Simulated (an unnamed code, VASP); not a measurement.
Nb16H in VASP and in the unnamed code

```
CELL_PARAMETERS angstrom
6.60000 0.00000 0.00000
0.00000 6.60000 0.00000
0.00000 0.00000 6.60000
ATOMIC_POSITIONS crystal
Nb 0.00165 0.00049 0.99984
Nb 0.50229 0.00046 0.99984
Nb 0.00165 0.50068 0.99985
Nb 0.99427 0.00704 0.49985
Nb 0.24821 0.25060 0.24998
Nb 0.50236 0.50064 0.99984
Nb 0.49985 0.00159 0.49983
Nb 0.74756 0.25060 0.24998
Nb 0.99432 0.49429 0.49986
Nb 0.25557 0.75055 0.24344
Nb 0.24821 0.25059 0.74971
Nb 0.49994 0.49959 0.49984
Nb 0.74996 0.75064 0.24881
Nb 0.74754 0.25060 0.74973
Nb 0.25557 0.75054 0.75622
Nb 0.74994 0.75063 0.75088
H 0.12481 0.75077 0.49982
```

Alike in both runs: functional PBE; k mesh 3 × 3 × 3; occupations gaussian, width 0.1 eV; no spin polarisation.

The unnamed code relaxed the structure, and its values are those at the end. VASP's run is a single point on that final structure, the one shown.

|  | VASP | unnamed code |
| --- | --- | --- |
| version | VASP 6.6.1 | unnamed code |
| potentials or method | VASP PAW PBE potentials, release 64 (Nb_sv, H) | scalar-relativistic, plane waves, PAW |
| plane-wave cutoff (eV) | 520 | 420 |
| valence electrons in the cell | 209 | 209 |

|  | VASP | unnamed code | unnamed code less VASP |
| --- | --- | --- | --- |
| rms of the force components (eV/Å) | 0.003 | 0.003 | +0.0003 |

With one functional, cell and mesh, what is left measures potentials, basis and numerics.

Run times:

|  | VASP | unnamed code |
| --- | --- | --- |
| wall time | not given | 36 s |
| run on | 1 core | 4 threads |
| processor | AMD EPYC 7R43 (Zen 3) | Intel Xeon Platinum 8375C (Ice Lake) |
| launch command | `mpirun -np 1 vasp_std > vasp.out` | `dft run input.yaml --threads 4 --pin off --max-ram 10240MiB --backend cpu --events-out ev --progress --plain --runs-dir out` |

Each time is that of a single run on a shared host, so it is rough. The unnamed code's time covers its whole relaxation, of 5 steps. The unnamed code was a development build. These times show the scale of the cost.
